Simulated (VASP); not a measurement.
# Hf2NbI (P4/mmm) in VASP: a series of runs

Hf2NbI is run at these levels: PBE; tasks: single point, relaxation of cell and atoms.

Everything below comes from runs of VASP 6.6.1. Logs are shortened: lines on timing, memory, paths and dates and some standing lists are left out, and cuts for length are marked.

**1. The cell of the first run**

It takes space group P4/mmm (No. 123, tetragonal). The conventional cell has a = 3.503 Å, b = 3.503 Å, c = 7.699 Å, α = 90.00°, β = 90.00°, γ = 90.00°. Hf (site symmetry 4mm) has 4 Nb at 2.91 Å and 5 Hf at 3.07 to 3.50 Å and 4 I at 3.39 Å within 3.8 Å. Nb (site symmetry 4/mmm) has 8 Hf at 2.91 Å and 4 Nb at 3.50 Å and 2 I at 3.85 Å within 3.9 Å. I (site symmetry 4/mmm) has 8 Hf at 3.39 Å and 4 I at 3.50 Å and 2 Nb at 3.85 Å within 4.5 Å.

The cell was built from a structure type or drawn by symmetry, and may not be a known phase.

**2. Single point, PBE**

The input, INCAR:

```
PREC     = Accurate       # precision mode
ENCUT    = 520            # plane-wave cutoff, eV
EDIFF    = 1E-6           # SCF threshold, eV
ISMEAR   = 0              # smearing method
SIGMA    = 0.1            # smearing width, eV
LREAL    = False          # projectors in reciprocal space
LASPH    = True           # aspherical terms in the spheres
NELM     = 100            # most SCF steps
ALGO     = Fast           # electronic algorithm
ISIF     = 2              # what is computed and relaxed
LWAVE    = False          # write WAVECAR
LCHARG   = False          # write CHGCAR
GGA      = PE             # functional
NBANDS   = 28             # bands
```

The input, KPOINTS:

```
Automatic mesh
0
Gamma
  14 14 6
```

The input, POSCAR:

```
Hf2NbI
1.0
    3.5026426388      0.0000000000      0.0000000000
    0.0000000000      3.5026426388      0.0000000000
    0.0000000000      0.0000000000      7.6994401100
Hf Nb I
2 1 1
Direct
    0.0000000000      0.0000000000      0.6990998495
    0.0000000000      0.0000000000      0.3009001505
    0.5000000000      0.5000000000      0.5000000000
    0.5000000000      0.5000000000      0.0000000000
```

Potentials or basis: VASP PAW PBE potentials, release 64 (Hf_pv, Nb_sv, I).

Run with:

```
> cat potpaw_PBE.64/Hf_pv/POTCAR potpaw_PBE.64/Nb_sv/POTCAR potpaw_PBE.64/I/POTCAR > POTCAR
> mpirun -np 1 vasp_std > vasp.out
```

OUTCAR:

```text
PREC = Accurate
   ENCUT = 520
   EDIFF = 1E-6
   ISMEAR = 0
   LREAL = False
   LASPH = True
   NELM = 100
   ISIF = 2
   GGA = PE

 ion  position               nearest neighbor table
   1  0.000  0.000  0.699-   3 2.91   3 2.91   3 2.91   3 2.91   2 3.07   4 3.39   4 3.39   4 3.39
                             4 3.39
   2  0.000  0.000  0.301-   3 2.91   3 2.91   3 2.91   3 2.91   1 3.07   4 3.39   4 3.39   4 3.39
                             4 3.39
   3  0.500  0.500  0.500-   1 2.91   2 2.91   1 2.91   2 2.91   1 2.91   2 2.91   1 2.91   2 2.91

   4  0.500  0.500  0.000-   1 3.39   2 3.39   1 3.39   2 3.39   1 3.39   2 3.39   1 3.39   2 3.39

  LATTYP: Found a simple tetragonal cell.
 ALAT       =     3.5026426388
 C/A-ratio  =     2.1981803181

  Lattice vectors:

 A1 = (   3.5026426388,   0.0000000000,   0.0000000000)
 A2 = (   0.0000000000,   3.5026426388,   0.0000000000)
 A3 = (   0.0000000000,   0.0000000000,   7.6994401100)

Analysis of symmetry for initial positions (statically):
=====================================================================
 Subroutine PRICEL returns:
 Original cell was already a primitive cell.

 Routine SETGRP: Setting up the symmetry group for a
 simple tetragonal supercell.

 Subroutine GETGRP returns: Found 16 space group operations
 (whereof 16 operations were pure point group operations)
 out of a pool of 16 trial point group operations.

The static configuration has the point symmetry D_4h.

Analysis of symmetry for dynamics (positions and initial velocities):
=====================================================================
 Subroutine PRICEL returns:
 Original cell was already a primitive cell.

 Routine SETGRP: Setting up the symmetry group for a
 simple tetragonal supercell.

 Subroutine GETGRP returns: Found 16 space group operations
 (whereof 16 operations were pure point group operations)
 out of a pool of 16 trial point group operations.

The dynamic configuration has the point symmetry D_4h.

 Subroutine INISYM returns: Found 16 space group operations
 (whereof 16 operations are pure point group operations),
 and found     1 'primitive' translations

----------------------------------------------------------------------------------------

                                     Primitive cell

  volume of cell :      94.4606

  direct lattice vectors                    reciprocal lattice vectors
     3.502642639  0.000000000  0.000000000     0.285498723  0.000000000  0.000000000
     0.000000000  3.502642639  0.000000000     0.000000000  0.285498723  0.000000000
     0.000000000  0.000000000  7.699440110     0.000000000  0.000000000  0.129879574

  length of vectors
     3.502642639  3.502642639  7.699440110     0.285498723  0.285498723  0.129879574

  position of ions in fractional coordinates (direct lattice)
     0.000000000  0.000000000  0.699099850
     0.000000000  0.000000000  0.300900150
     0.500000000  0.500000000  0.500000000
     0.500000000  0.500000000  0.000000000

  ion indices of the primitive-cell ions
   primitive index   ion index
                 1           1
                 2           2
                 3           3
                 4           4

----------------------------------------------------------------------------------------

 KPOINTS: Automatic mesh

Automatic generation of k-mesh.
 Grid dimensions read from file:
 generate k-points for:   14   14    6

 Generating k-lattice:

  Cartesian coordinates                     Fractional coordinates (reciprocal lattice)
     0.020392766  0.000000000  0.000000000     0.071428571  0.000000000  0.000000000
     0.000000000  0.020392766  0.000000000     0.000000000  0.071428571  0.000000000
     0.000000000  0.000000000  0.021646596     0.000000000  0.000000000  0.166666667

  Length of vectors
     0.020392766  0.020392766  0.021646596

  Shift w.r.t. Gamma in fractional coordinates (k-lattice)
     0.000000000  0.000000000  0.000000000

 Subroutine IBZKPT returns following result:
 ===========================================

 Found    144 irreducible k-points:

 Following reciprocal coordinates:
            Coordinates               Weight
  0.000000  0.000000  0.000000      1.000000
  0.071429  0.000000  0.000000      4.000000
  0.142857  0.000000  0.000000      4.000000
  0.214286  0.000000  0.000000      4.000000
  0.285714  0.000000  0.000000      4.000000
  0.357143  0.000000  0.000000      4.000000
[... 16 lines left out ...]
  0.285714  0.214286  0.000000      8.000000
  0.357143  0.214286  0.000000      8.000000
 [... further k-points ...]
   k-points           NKPTS =    144   k-points in BZ     NKDIM =    144   number of bands    NBANDS=     28
   number of dos      NEDOS =    301   number of ions     NIONS =      4
   total plane-waves  NPLWV =  47040
   dimension x,y,z NGX =    28 NGY =   28 NGZ =   60
   dimension x,y,z NGXF=    56 NGYF=   56 NGZF=  120
   ions per type =               2   1   1
   NGX,Y,Z   is equivalent  to a cutoff of  13.29, 13.29, 12.96 a.u.
   NGXF,Y,Z  is equivalent  to a cutoff of  26.58, 26.58, 25.91 a.u.
 SYSTEM =  unknown system
   PREC   = accura    normal or accurate (medium, high low for compatibility)
   ISTART =      0    job   : 0-new  1-cont  2-samecut
   ICHARG =      2    charge: 1-file 2-atom 10-const
   ISPIN  =      1    spin polarized calculation?
   LNONCOLLINEAR =      F non collinear calculations
   LSORBIT =      F    spin-orbit coupling
   LASPH  =      T    aspherical Exc in radial PAW
   ENCUT  =  520.0 eV  38.22 Ry    6.18 a.u.   6.51  6.51 14.32*2*pi/ulx,y,z
   NELM   =    100;   NELMIN=  2; NELMDL= -5     # of ELM steps
   EDIFF  = 0.1E-05   stopping-criterion for ELM
   LREAL  =      F    real-space projection
   EDIFFG = 0.1E-04   stopping-criterion for IOM
   NSW    =      0    number of steps for IOM
   IBRION =     -1    ionic relax: 0-MD 1-quasi-New 2-CG
   NFREE  =      0    steps in history (QN), initial steepest desc. (CG)
   ISIF   =      2    stress and relaxation
   ISYM   =      2    0-nonsym 1-usesym 2-fastsym
   POTIM  = 0.5000    time-step for ionic-motion
   TEBEG  =    0.0;   TEEND  =   0.0 temperature during run
   PSTRESS=    0.0 pullay stress
   NELECT =      40.0000    total number of electrons
   NUPDOWN=      -1.0000    fix difference up-down
   EMIN   =  10.00;   EMAX   =-10.00  energy-range for DOS
   EFERMI =   0.00;   METHOD = LEGACY
   ISMEAR =     0;   SIGMA  =   0.10  broadening in eV -4-tet -1-fermi 0-gaus
   EFERMI_NEDOS =   21; number of points for ismear=-14 and -15
   IALGO  =     68    algorithm
   IMIX   =      4    mixing-type and parameters
     AMIX     =   0.40;   BMIX     =  1.00
     AMIX_MAG =   1.60;   BMIX_MAG =  1.00
  volume/ion in A,a.u.               =      23.62       159.36
  Fermi-wavevector in a.u.,A,eV,Ry     =   1.229357  2.323147 20.562726  1.511318
  Thomas-Fermi vector in A             =   2.364247
   LORBIT       =      0    0 simple, 1 ext, 2 COOP (PROOUT), +10 PAW based schemes
   GGA     = PE    functional components
   LHFCALC =     F    Hartree Fock is set to
   AEXX    =    0.0000 exact exchange contribution
   IVDW    =     0    specifies the selected vdW correction
   LEPSILON=     F    determine dielectric tensor
   LRPA    =     F    only Hartree local field effects (RPA)
 non-spin polarized calculation
 RMM-DIIS sequential band-by-band and
 Gauss-broadening in eV      SIGMA  =   0.10
  energy-cutoff  :      520.00
  volume of cell :       94.46
 maximum number of plane-waves:      2581
 NGX is ok and might be reduce to    28
   NGX = 13   NGY = 13   NGZ = 29

 number of electron      40.0000000 magnetization

 Free energy of the ion-electron system (eV)
  ---------------------------------------------------
  ext. energy  EPLUGINS =         0.00000000
  ---------------------------------------------------
  free energy    TOTEN  =       -31.22137810 eV

  energy without entropy =      -31.20746100  energy(sigma->0) =      -31.21441955

 E-fermi :   7.3531     XC(G=0): -10.9329

 val. band max:        7.3464386649   @ k =   0.5000   0.3571   0.5000
 cond. band min:       7.3569872895   @ k =   0.5000   0.2143   0.0000
 fundamental gap:      0.0105486246
 Fermi energy:         7.3530753105

 k-point     1 :       0.0000    0.0000    0.0000
  band No.  band energies     occupation
      1     -46.7009      2.00000
      2     -23.6810      2.00000
      3     -23.5159      2.00000
      4     -23.5159      2.00000
      5     -23.4825      2.00000
      6     -23.3539      2.00000
[... 20 lines left out ...]
     27      10.6834      0.00000
     28      10.7018      0.00000

 k-point     2 :       0.0714    0.0000    0.0000
  band No.  band energies     occupation
      1     -46.7005      2.00000
      2     -23.6928      2.00000
      3     -23.5114      2.00000
      4     -23.5097      2.00000
      5     -23.4860      2.00000
      6     -23.3669      2.00000
[... 20 lines left out ...]
     27      10.2996      0.00000
     28      10.5821      0.00000

 k-point     3 :       0.1429    0.0000    0.0000
  band No.  band energies     occupation
      1     -46.6993      2.00000
      2     -23.7213      2.00000
      3     -23.5042      2.00000
      4     -23.5035      2.00000
      5     -23.4919      2.00000
      6     -23.3921      2.00000
[... 20 lines left out ...]
     27      10.2605      0.00000
     28      10.3229      0.00000

 k-point     4 :       0.2143    0.0000    0.0000
  band No.  band energies     occupation
      1     -46.6977      2.00000
      2     -23.7549      2.00000
      3     -23.5461      2.00000
      4     -23.5028      2.00000
      5     -23.4649      2.00000
      6     -23.4044      2.00000
[... 578 lines left out ...]
     27      10.9759      0.00000
     28      11.0150      0.00000

 k-point    23 :       0.2857    0.2143    0.0000
  band No.  band energies     occupation
      1     -46.6922      2.00000
      2     -23.7571      2.00000
      3     -23.6247      2.00000
      4     -23.5679      2.00000
      5     -23.4586      2.00000
      6     -23.4168      2.00000
[... 20 lines left out ...]
     27      11.0427      0.00000
     28      11.1948      0.00000

 k-point    24 :       0.3571    0.2143    0.0000
  band No.  band energies     occupation
      1     -46.6904      2.00000
      2     -23.7749      2.00000
      3     -23.6277      2.00000
      4     -23.5985      2.00000
      5     -23.4794      2.00000
      6     -23.4109      2.00000
[... 20 lines left out ...]
     27      10.6766      0.00000
     28      11.0160      0.00000

 [... further k-points ...]

------------------------ aborting loop because EDIFF is reached ----------------------------------------

  FORCE on cell =-STRESS in cart. coord.  units (eV):
  Direction    XX          YY          ZZ          XY          YZ          ZX
  --------------------------------------------------------------------------------------
  -------------------------------------------------------------------------------------
  Total       -0.2897611     -0.2897611     -0.2812855      0.0000000      0.0000000      0.0000000
  in kB       -4.9147328     -4.9147328     -4.7709751      0.0000000      0.0000000      0.0000000
  external PRESSURE =      -4.8668136 kB  Pullay stress =       0.0000000 kB

 VOLUME and BASIS-vectors are now :
 -----------------------------------------------------------------------------
  energy-cutoff  :      520.00
  volume of cell :       94.46
      direct lattice vectors                 reciprocal lattice vectors
     3.502642639  0.000000000  0.000000000     0.285498723  0.000000000  0.000000000
     0.000000000  3.502642639  0.000000000     0.000000000  0.285498723  0.000000000
     0.000000000  0.000000000  7.699440110     0.000000000  0.000000000  0.129879574

 POSITION                                       TOTAL-FORCE (eV/Angst)
 -----------------------------------------------------------------------------------
      0.00000      0.00000      5.38268         0.000000      0.000000     -0.055256
      0.00000      0.00000      2.31676        -0.000000     -0.000000      0.055256
      1.75132      1.75132      3.84972         0.000000     -0.000000      0.000000
      1.75132      1.75132      0.00000         0.000000     -0.000000      0.000000
 -----------------------------------------------------------------------------------
    total drift:                                0.000000      0.000000      0.000000

  FREE ENERGIE OF THE ION-ELECTRON SYSTEM (eV)
  ---------------------------------------------------
  free  energy   TOTEN  =       -31.2213781017 eV

  energy  without entropy=      -31.2074609964  energy(sigma->0) =      -31.21441955
```

Wall time 10 min (1 thread of Intel Xeon Platinum 8488C (Sapphire Rapids), shared host); peak memory 0.49 GiB.

What came out:

```yaml
Free_energy: -31.2214 eV
Pressure: -0.5 GPa
Largest_force: 0.055 eV/Å
Band_gap_on_the_k_mesh: zero (bands 20 and 21 overlap by 1.14 eV)
```

Forces in eV/Å, atoms in the order of the input:
```
Hf   0.000  0.000 -0.055
Hf   0.000  0.000  0.055
Nb   0.000  0.000  0.000
I    0.000  0.000  0.000
```

Levels at points of the mesh, in eV from the Fermi level:
| k point | band 17 | band 18 | band 19 | band 20 | band 21 | band 22 | band 23 | band 24 |
| --- | --- | --- | --- | --- | --- | --- | --- | --- |
| (0.00, 0.00, 0.00) | -2.46 | -0.73 | -0.49 | 0.57 | 0.82 | 0.82 | 1.48 | 2.04 |
| (0.50, 0.00, 0.00) | -1.94 | -0.96 | -0.74 | -0.57 | -0.23 | 1.54 | 2.04 | 2.31 |
| (0.50, 0.50, 0.00) | -0.84 | -0.84 | -0.15 | -0.15 | 0.17 | 0.39 | 0.39 | 1.38 |
| (0.00, 0.00, 0.50) | -2.65 | -1.55 | -0.66 | 0.57 | 0.84 | 0.84 | 1.24 | 1.48 |
| (0.50, 0.00, 0.50) | -2.09 | -0.93 | -0.26 | -0.08 | 0.96 | 1.13 | 1.42 | 2.15 |
| (0.50, 0.50, 0.50) | -0.84 | -0.74 | -0.74 | -0.60 | -0.57 | -0.16 | 1.35 | 1.35 |

Caveat: spin-orbit coupling is left out, which moves the levels of the heavy elements.

**3. Relaxation of cell and atoms, PBE**

This run uses another cell than the first one, of 23.33 Å³/atom.

The input, INCAR:

```
ALGO = Fast
EDIFF = 1E-6
EDIFFG = -0.04
ENCUT = 600
GGA = PE
IBRION = 2
ISIF = 3
ISMEAR = 0
LASPH = T
LCHARG = F
LREAL = F
LWAVE = F
NELM = 100
NSW = 90
PREC = Accurate
SIGMA = 0.1
```

The input, KPOINTS:

```
k-points
0
Gamma
  6 6 2
```

The input, POSCAR:

```
Hf2NbI
1.0
    3.3969330300      0.0000000000      0.0000000000
    0.0000000000      3.3969330300      0.0000000000
    0.0000000000      0.0000000000      8.0886872800
Hf Nb I
2 1 1
Direct
    0.0000000000      0.0000000000      0.7483879900
    0.0000000000      0.0000000000      0.2516120100
    0.5000000000      0.5000000000      0.5000000000
    0.5000000000      0.5000000000      0.0000000000
```

Potentials or basis: VASP PAW PBE potentials, release 64 (Hf_pv, Nb_sv, I).

Run with:

```
> cat potpaw_PBE.64/Hf_pv/POTCAR potpaw_PBE.64/Nb_sv/POTCAR potpaw_PBE.64/I/POTCAR > POTCAR
> mpirun -np 1 vasp_std > vasp.out
```

Run time: 19 min. Hardware: 1 thread of Intel Xeon Platinum 8259CL at 2.50GHz (Skylake/Cascade Lake), shared host; peak memory 0.27 GiB.

The run converged. Its results:

- Free energy: -31.1274 eV
- Relaxed volume: 23.76 Å³/atom
- Relaxed cell: a = 3.505 Å, b = 3.505 Å, c = 7.736 Å, α = 90.00°, β = 90.00°, γ = 90.00°
- Space group after relaxing (to 0.1 Å): P4/mmm (No. 123)
- Energy gained by relaxing: 228.7 meV/atom
- Ionic steps: 12
- Pressure after relaxing: -0.1 GPa
- Largest force after relaxing: 0.009 eV/Å
- Band gap on the k mesh: zero (bands 20 and 21 overlap by 1.04 eV)

Forces in eV/Å, atoms in the order of the input:
```
Hf   0.000  0.000 -0.009
Hf   0.000  0.000  0.009
Nb   0.000  0.000  0.000
I    0.000  0.000  0.000
```

Step by step:
| step | energy change (eV) | largest force (eV/Å) | pressure (GPa) | volume (Å³) |
| --- | --- | --- | --- | --- |
| 1 | 0.0000 | 1.6436 | -5.10 | 93.34 |
| 2 | -0.1837 | 1.1136 | 7.44 | 83.65 |
| 3 | -0.2182 | 1.2825 | 3.37 | 86.23 |
| 4 | -0.4881 | 1.1323 | 2.94 | 87.20 |
| 5 | -0.7858 | 0.9828 | 6.62 | 90.07 |
| 6 | -0.8124 | 0.0105 | 4.63 | 89.10 |
| 7 | -0.8214 | 0.1611 | 5.15 | 89.37 |
| 8 | -0.7340 | 0.5716 | -6.37 | 103.41 |
| 9 | -0.9103 | 0.2044 | -0.44 | 94.96 |
| 10 | -0.9104 | 0.1973 | -0.32 | 94.81 |
| 11 | -0.9145 | 0.0406 | -0.17 | 94.99 |
| 12 | -0.9146 | 0.0089 | -0.13 | 95.03 |

Final structure:
```xyz
4
Lattice="3.5048 0.0000 0.0000 0.0000 3.5048 0.0000 0.0000 0.0000 7.7362" Properties=species:S:1:pos:R:3 pbc="T T T"
Hf    0.0000    0.0000    5.3901
Hf    0.0000    0.0000    2.3462
Nb    1.7524    1.7524    3.8681
I     1.7524    1.7524    0.0000
```

Levels at points of the mesh, in eV from the Fermi level:
| k point | band 16 | band 17 | band 18 | band 19 | band 20 | band 21 | band 22 | band 23 | band 24 |
| --- | --- | --- | --- | --- | --- | --- | --- | --- | --- |
| (0.00, 0.00, 0.00) | -2.62 | -2.46 | -0.81 | -0.48 | 0.51 | 0.79 | 0.79 | 1.46 | 2.09 |
| (0.50, 0.00, 0.00) | -1.99 | -1.88 | -1.01 | -0.78 | -0.65 | -0.22 | 1.47 | 1.99 | 2.37 |
| (0.50, 0.50, 0.00) | -2.22 | -0.86 | -0.86 | -0.18 | -0.18 | 0.20 | 0.40 | 0.40 | 1.30 |
| (0.00, 0.00, 0.50) | -2.59 | -2.59 | -1.61 | -0.64 | 0.51 | 0.80 | 0.80 | 1.29 | 1.46 |
| (0.50, 0.00, 0.50) | -2.76 | -2.04 | -0.98 | -0.32 | -0.09 | 0.88 | 1.05 | 1.42 | 2.21 |
| (0.50, 0.50, 0.50) | -0.86 | -0.86 | -0.75 | -0.75 | -0.59 | -0.53 | -0.25 | 1.34 | 1.34 |

Caveat: the k points lie up to 0.41 Å⁻¹ apart in the final cell, too coarse for converged energies and pressures of a metal; spin-orbit coupling is left out, which moves the levels of the heavy elements.
